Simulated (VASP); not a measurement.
# Pb in VASP: single point with PBE+D4

Aim: the single point of Pb with PBE+D4.

Everything below comes from runs of VASP 6.6.1. Logs are shortened: lines on timing, memory, paths and dates and some standing lists are left out, and cuts for length are marked.

### 1 The cell of the first run

The cell holds a slab with vacuum, 5 atoms: a = 3.625 Å, b = 3.625 Å, c = 31.235 Å, α = 90.00°, β = 90.00°, γ = 120.00°.

### 2 Single point, PBE+D4

The input, INCAR:

```
PREC     = Accurate       # precision mode
ENCUT    = 400            # plane-wave cutoff, eV
EDIFF    = 1E-6           # SCF threshold, eV
ISMEAR   = 1              # smearing method
SIGMA    = 0.1            # smearing width, eV
LREAL    = F              # projectors in reciprocal space
LASPH    = T              # aspherical terms in the spheres
NELM     = 120            # most SCF steps
ALGO     = Normal         # electronic algorithm
ISIF     = 2              # what is computed and relaxed
LWAVE    = F              # write WAVECAR
LCHARG   = F              # write CHGCAR
LDIPOL   = T            
IDIPOL   = 3            
DIPOL    = 0.5 0.5 0.402
GGA      = PE             # functional
IVDW     = 13             # dispersion correction
NBANDS   = 43             # bands
GGA_COMPAT= F            
NELMDL   = -8
```

The input, KPOINTS:

```
Automatic mesh
0
Gamma
  12 12 1
```

The input, POSCAR:

```
Pb
1.0
    3.6250887026      0.0000000000      0.0000000000
   -1.8125443513      3.1394189075      0.0000000000
    0.0000000000      0.0000000000     31.2347059302
Pb
5
Direct
    0.0000000000      0.0000000000      0.2241096816
    0.6666666667      0.3333333333      0.3138650546
    0.3333333333      0.6666666667      0.4028215031
    0.0000000000      1.0000000000      0.4908193702
    0.6666666667      0.3333333333      0.5785997209
```

Potentials or basis: VASP PAW PBE potentials, release 64 (Pb_d).

Launch:

```
$ cat potpaw_PBE.64/Pb_d/POTCAR > POTCAR
$ mpirun -np 1 vasp_std > vasp.out
```

OUTCAR:

```text
PREC = Accurate
   ENCUT = 400
   EDIFF = 1E-6
   ISMEAR = 1
   LREAL = F
   LASPH = T
   NELM = 120
   ISIF = 2
   GGA = PE
   IVDW = 13
   NELMDL = -8

 ion  position               nearest neighbor table
   1  0.000  0.000  0.224-   2 3.50   2 3.50   2 3.50
   2  0.667  0.333  0.314-   3 3.48   3 3.48   3 3.48   1 3.50   1 3.50   1 3.50
   3  0.333  0.667  0.403-   4 3.45   4 3.45   4 3.45   2 3.48   2 3.48   2 3.48
   4  0.000  0.000  0.491-   5 3.45   5 3.45   5 3.45   3 3.45   3 3.45   3 3.45
   5  0.667  0.333  0.579-   4 3.45   4 3.45   4 3.45

  LATTYP: Found a hexagonal cell.
 ALAT       =     3.6250887026
 C/A-ratio  =     8.6162597643

  Lattice vectors:

 A1 = (   3.6250887026,   0.0000000000,   0.0000000000)
 A2 = (  -1.8125443513,   3.1394189075,   0.0000000000)
 A3 = (   0.0000000000,   0.0000000000,  31.2347059302)

Analysis of symmetry for initial positions (statically):
=====================================================================
 Subroutine PRICEL returns:
 Original cell was already a primitive cell.

 Routine SETGRP: Setting up the symmetry group for a
 hexagonal supercell.

 Subroutine GETGRP returns: Found  6 space group operations
 (whereof  6 operations were pure point group operations)
 out of a pool of 24 trial point group operations.

The static configuration has the point symmetry C_3v.

Analysis of symmetry for dynamics (positions and initial velocities):
=====================================================================
 Subroutine PRICEL returns:
 Original cell was already a primitive cell.

 Routine SETGRP: Setting up the symmetry group for a
 hexagonal supercell.

 Subroutine GETGRP returns: Found  6 space group operations
 (whereof  6 operations were pure point group operations)
 out of a pool of 24 trial point group operations.

The dynamic configuration has the point symmetry C_3v.

 Subroutine INISYM returns: Found  6 space group operations
 (whereof  6 operations are pure point group operations),
 and found     1 'primitive' translations

----------------------------------------------------------------------------------------

                                     Primitive cell

  volume of cell :     355.4719

  direct lattice vectors                    reciprocal lattice vectors
     3.625088703  0.000000000  0.000000000     0.275855319  0.159265143  0.000000000
    -1.812544351  3.139418908  0.000000000     0.000000000  0.318530285  0.000000000
     0.000000000  0.000000000 31.234705930     0.000000000  0.000000000  0.032015669

  length of vectors
     3.625088703  3.625088703 31.234705930     0.318530285  0.318530285  0.032015669

  position of ions in fractional coordinates (direct lattice)
     0.000000000  0.000000000  0.224109682
     0.666666667  0.333333333  0.313865055
     0.333333333  0.666666667  0.402821503
     0.000000000  0.000000000  0.490819370
     0.666666667  0.333333333  0.578599721

  ion indices of the primitive-cell ions
   primitive index   ion index
                 1           1
                 2           2
                 3           3
                 4           4
                 5           5

----------------------------------------------------------------------------------------

 KPOINTS: Automatic mesh

Automatic generation of k-mesh.
 Grid dimensions read from file:
 generate k-points for:   12   12    1

 Generating k-lattice:

  Cartesian coordinates                     Fractional coordinates (reciprocal lattice)
     0.022987943  0.013272095  0.000000000     0.083333333  0.000000000  0.000000000
     0.000000000  0.026544190  0.000000000     0.000000000  0.083333333  0.000000000
     0.000000000  0.000000000  0.032015669     0.000000000  0.000000000  1.000000000

  Length of vectors
     0.026544190  0.026544190  0.032015669

  Shift w.r.t. Gamma in fractional coordinates (k-lattice)
     0.000000000  0.000000000  0.000000000

 Subroutine IBZKPT returns following result:
 ===========================================

 Found     19 irreducible k-points:

 Following reciprocal coordinates:
            Coordinates               Weight
  0.000000  0.000000  0.000000      1.000000
  0.083333  0.000000  0.000000      6.000000
  0.166667  0.000000  0.000000      6.000000
  0.250000  0.000000  0.000000      6.000000
  0.333333 -0.000000  0.000000      6.000000
  0.416667  0.000000  0.000000      6.000000
[... 11 lines left out ...]
  0.333333  0.250000  0.000000     12.000000
  0.333333  0.333333  0.000000      2.000000
   k-points           NKPTS =     19   k-points in BZ     NKDIM =     19   number of bands    NBANDS=     43
   number of dos      NEDOS =    301   number of ions     NIONS =      5
   total plane-waves  NPLWV = 120960
   dimension x,y,z NGX =    24 NGY =   24 NGZ =  210
   dimension x,y,z NGXF=    48 NGYF=   48 NGZF=  420
   ions per type =               5
   NGX,Y,Z   is equivalent  to a cutoff of  11.01, 11.01, 11.18 a.u.
   NGXF,Y,Z  is equivalent  to a cutoff of  22.01, 22.01, 22.35 a.u.
 SYSTEM =  unknown system
   PREC   = accura    normal or accurate (medium, high low for compatibility)
   ISTART =      0    job   : 0-new  1-cont  2-samecut
   ICHARG =      2    charge: 1-file 2-atom 10-const
   ISPIN  =      1    spin polarized calculation?
   LNONCOLLINEAR =      F non collinear calculations
   LSORBIT =      F    spin-orbit coupling
   LASPH  =      T    aspherical Exc in radial PAW
   ENCUT  =  400.0 eV  29.40 Ry    5.42 a.u.   5.91  5.91 50.94*2*pi/ulx,y,z
   NELM   =    120;   NELMIN=  2; NELMDL= -8     # of ELM steps
   EDIFF  = 0.1E-05   stopping-criterion for ELM
   LREAL  =      F    real-space projection
   EDIFFG = 0.1E-04   stopping-criterion for IOM
   NSW    =      0    number of steps for IOM
   IBRION =     -1    ionic relax: 0-MD 1-quasi-New 2-CG
   NFREE  =      0    steps in history (QN), initial steepest desc. (CG)
   ISIF   =      2    stress and relaxation
   ISYM   =      2    0-nonsym 1-usesym 2-fastsym
   POTIM  = 0.5000    time-step for ionic-motion
   TEBEG  =    0.0;   TEEND  =   0.0 temperature during run
   PSTRESS=    0.0 pullay stress
   NELECT =      70.0000    total number of electrons
   NUPDOWN=      -1.0000    fix difference up-down
   EMIN   =  10.00;   EMAX   =-10.00  energy-range for DOS
   EFERMI =   0.00;   METHOD = LEGACY
   ISMEAR =     1;   SIGMA  =   0.10  broadening in eV -4-tet -1-fermi 0-gaus
   EFERMI_NEDOS =   21; number of points for ismear=-14 and -15
   IALGO  =     38    algorithm
   IMIX   =      4    mixing-type and parameters
     AMIX     =   0.40;   BMIX     =  1.00
     AMIX_MAG =   1.60;   BMIX_MAG =  1.00
  volume/ion in A,a.u.               =      71.09       479.77
  Fermi-wavevector in a.u.,A,eV,Ry     =   0.952443  1.799857 12.342498  0.907148
  Thomas-Fermi vector in A             =   2.081006
   LORBIT       =      0    0 simple, 1 ext, 2 COOP (PROOUT), +10 PAW based schemes
   GGA     = PE    functional components
   LHFCALC =     F    Hartree Fock is set to
   AEXX    =    0.0000 exact exchange contribution
   IVDW    =    13    specifies the selected vdW correction
   LEPSILON=     F    determine dielectric tensor
   LRPA    =     F    only Hartree local field effects (RPA)
 non-spin polarized calculation
 Methfessel and Paxton  Order N= 1 SIGMA  =   0.10
  energy-cutoff  :      400.00
  volume of cell :      355.47
 maximum number of plane-waves:      6492
 NGX is ok and might be reduce to    24

 dipolmoment           0.000000      0.000000     -0.045233 electrons x Angstroem

 number of electron      69.9999971 magnetization

 dipolmoment           0.000000      0.000000      0.000832 electrons x Angstroem

 Free energy of the ion-electron system (eV)
  ---------------------------------------------------
  ext. energy  EPLUGINS =         0.00000000
  ---------------------------------------------------
  free energy    TOTEN  =       -17.37055037 eV

  energy without entropy =      -17.36842380  energy(sigma->0) =      -17.36984152

 E-fermi :   1.0667     XC(G=0):  -4.9399

 val. band max:        1.0190793251   @ k =   0.4167   0.1667   0.0000
 cond. band min:       1.0680931773   @ k =   0.1667   0.0833   0.0000
 fundamental gap:      0.0490138522
 Fermi energy:         1.0667347762

 k-point     1 :       0.0000    0.0000    0.0000
  band No.  band energies     occupation
      1     -16.0785      2.00000
      2     -16.0627      2.00000
      3     -16.0627      2.00000
      4     -16.0600      2.00000
      5     -16.0485      2.00000
      6     -16.0180      2.00000
[... 35 lines left out ...]
     42       6.2194      0.00000
     43       6.6927      0.00000

 k-point     2 :       0.0833    0.0000    0.0000
  band No.  band energies     occupation
      1     -16.0761      2.00000
      2     -16.0652      2.00000
      3     -16.0554      2.00000
      4     -16.0538      2.00000
      5     -16.0460      2.00000
      6     -16.0184      2.00000
[... 35 lines left out ...]
     42       5.8276      0.00000
     43       5.8553      0.00000

 k-point     3 :       0.1667    0.0000    0.0000
  band No.  band energies     occupation
      1     -16.0909      2.00000
      2     -16.0615      2.00000
      3     -16.0547      2.00000
      4     -16.0424      2.00000
      5     -16.0369      2.00000
      6     -16.0181      2.00000
[... 35 lines left out ...]
     42       5.1311      0.00000
     43       5.2394      0.00000

 k-point     4 :       0.2500    0.0000    0.0000
  band No.  band energies     occupation
      1     -16.1162      2.00000
      2     -16.0732      2.00000
      3     -16.0657      2.00000
      4     -16.0434      2.00000
      5     -16.0328      2.00000
      6     -16.0290      2.00000
[... 633 lines left out ...]
     42       3.0794      0.00000
     43       4.0659      0.00000

 k-point    18 :       0.3333    0.2500    0.0000
  band No.  band energies     occupation
      1     -16.1108      2.00000
      2     -16.0840      2.00000
      3     -16.0665      2.00000
      4     -16.0424      2.00000
      5     -16.0258      2.00000
      6     -16.0235      2.00000
[... 35 lines left out ...]
     42       3.4044      0.00000
     43       3.7170      0.00000

 k-point    19 :       0.3333    0.3333    0.0000
  band No.  band energies     occupation
      1     -16.0950      2.00000
      2     -16.0931      2.00000
      3     -16.0776      2.00000
      4     -16.0412      2.00000
      5     -16.0202      2.00000
      6     -16.0168      2.00000
[... 35 lines left out ...]
     42       3.2237      0.00000
     43       3.9765      0.00000

------------------------ aborting loop because EDIFF is reached ----------------------------------------

 vacuum level on the upper side and lower side of the slab       (xc-potential included)        -0.215        -0.227

  DFT-D4 for vdW energy calculation

  Edisp (eV):   -1.76897

  FORCE on cell =-STRESS in cart. coord.  units (eV):
  Direction    XX          YY          ZZ          XY          YZ          ZX
  --------------------------------------------------------------------------------------
  -------------------------------------------------------------------------------------
  Total      -0.19743    -0.19743    -0.14426     0.00000     0.00000     0.00000
  in kB      -0.88984    -0.88984    -0.65022     0.00000     0.00000     0.00000
  external pressure =       -0.81 kB  Pullay stress =        0.00 kB

 VOLUME and BASIS-vectors are now :
 -----------------------------------------------------------------------------
  energy-cutoff  :      400.00
  volume of cell :      355.47
      direct lattice vectors                 reciprocal lattice vectors
     3.625088703  0.000000000  0.000000000     0.275855319  0.159265143  0.000000000
    -1.812544351  3.139418908  0.000000000     0.000000000  0.318530285  0.000000000
     0.000000000  0.000000000 31.234705930     0.000000000  0.000000000  0.032015669

 POSITION                                       TOTAL-FORCE (eV/Angst)
 -----------------------------------------------------------------------------------
      0.00000      0.00000      7.00000        -0.000000      0.000000      0.026495
      1.81254      1.04647      9.80348         0.000000      0.000000      0.001167
     -0.00000      2.09295     12.58201         0.000000      0.000000     -0.036021
      0.00000      0.00000     15.33060        -0.000000      0.000000     -0.022855
      1.81254      1.04647     18.07239        -0.000000      0.000000      0.031213
 -----------------------------------------------------------------------------------
    total drift:                                0.000000      0.000000     -0.000005

  FREE ENERGIE OF THE ION-ELECTRON SYSTEM (eV)
  ---------------------------------------------------
  free  energy   TOTEN  =       -19.1395173319 eV

  energy  without entropy=      -19.1373907654  energy(sigma->0) =      -19.13880848

 vacuum level on the upper side and lower side of the slab         4.471         4.459
```

Run time: 2.6 min. Hardware: 1 thread of Intel Xeon 8481C, shared host; peak memory 0.4 GiB.

What came out:

```yaml
Free_energy: -19.1395 eV
Largest_force: 0.036 eV/Å
Band_gap_on_the_k_mesh: zero (bands 35 and 36 overlap by 4.85 eV)
Dispersion_energy_per_atom: -0.354 eV
```

Forces on the atoms (eV/Å):
```
Pb   0.000  0.000  0.026
Pb   0.000  0.000  0.001
Pb   0.000  0.000 -0.036
Pb   0.000  0.000 -0.023
Pb   0.000  0.000  0.031
```

Caveat: spin-orbit coupling is left out, which moves the levels of the heavy elements.

The gap in the log of VASP goes by the Fermi energy; the results here count the filled bands.